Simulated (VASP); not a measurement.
**C19O2: single point with PBEsol**

C19O2, a slab with vacuum:

```
CELL_PARAMETERS angstrom
7.39800 0.00000 0.00000
-3.69900 6.40686 0.00000
0.00000 0.00000 13.00000
ATOMIC_POSITIONS crystal
C 0.00118 0.98613 0.06112
C 0.22522 0.09751 0.06116
C 0.00119 0.31949 0.06107
C 0.22522 0.43083 0.06112
C 0.00116 0.65282 0.06118
C 0.22522 0.76417 0.06119
C 0.33442 0.98612 0.06120
C 0.55849 0.09748 0.06129
C 0.33443 0.31945 0.06118
C 0.55850 0.43082 0.06124
C 0.33444 0.65277 0.06121
C 0.55851 0.76412 0.06126
C 0.66781 0.98613 0.06126
C 0.89195 0.09752 0.06110
C 0.66780 0.31948 0.06122
C 0.89193 0.43085 0.06113
C 0.66780 0.65280 0.06123
C 0.89191 0.76417 0.06118
C 0.72790 0.14485 0.33707
O 0.54767 0.07572 0.34292
O 0.90828 0.21446 0.33175
```

```json
{
 "Program": "VASP 6.6.1",
 "Task": "single point",
 "Functional": "PBEsol",
 "Potentials or basis": "VASP PAW PBE potentials, release 64 (C_h, O_h)",
 "Cutoff": "1000 eV",
 "k mesh": "2 × 2 × 1",
 "Occupations": "gaussian, width 0.02 eV",
 "Spin": "no spin polarisation",
 "Dipole correction": "no",
 "Further INCAR settings": "LREAL = Auto; ALGO = Normal; EDIFF = 1e-06; NBANDS = 60; NELMDL = -8"
}
```

| Quantity | Value |
| --- | --- |
| Largest force | 0.112 eV/Å |
| Band gap on the k mesh | 0.15 eV |

Forces in eV/Å, atoms in the order of the input:
```
C   -0.001  0.007  0.002
C    0.000 -0.008  0.000
C    0.000  0.004 -0.006
C   -0.002 -0.006  0.004
C    0.001  0.004 -0.002
C   -0.001 -0.005  0.001
C    0.003  0.008  0.004
C    0.001 -0.005 -0.008
C    0.000  0.007  0.000
C    0.002 -0.007  0.000
C    0.002  0.005 -0.002
C    0.000 -0.003  0.002
C    0.001  0.006 -0.001
C   -0.001 -0.006 -0.002
C    0.001  0.005  0.003
C    0.000 -0.005  0.002
C    0.000  0.005 -0.002
C    0.000 -0.005  0.002
C   -0.008  0.018  0.024
O   -0.099 -0.052 -0.002
O    0.101  0.031 -0.019
```

Levels at points of the mesh, in eV from the valence-band top:
| k point | band 40 | band 41 | band 42 | band 43 | band 44 | band 45 | band 46 | band 47 | band 48 | band 49 |
| --- | --- | --- | --- | --- | --- | --- | --- | --- | --- | --- |
| (0.00, 0.00, 0.00) | -4.42 | -3.11 | -2.75 | 0.00 | 0.00 | 0.15 | 0.16 | 3.04 | 4.04 | 4.08 |
| (0.50, 0.00, 0.00) | -2.60 | -2.59 | -2.56 | -2.56 | -2.36 | 1.85 | 2.54 | 2.55 | 2.61 | 2.62 |
| (0.00, 0.50, 0.00) | -2.63 | -2.63 | -2.55 | -2.54 | -2.27 | 1.71 | 2.50 | 2.51 | 2.67 | 2.68 |
| (0.50, 0.50, 0.00) | -2.62 | -2.62 | -2.57 | -2.56 | -2.22 | 1.62 | 2.54 | 2.56 | 2.65 | 2.66 |

Wall time 39 min on 1 thread of AMD EPYC 7571 (shared host), peak memory 1.6 GiB.

Caveat: the k points lie up to 0.49 Å⁻¹ apart; there is no dipole correction, which matters where the two faces differ; the PAW data sets were made with another functional, which shifts forces and pressure a little.
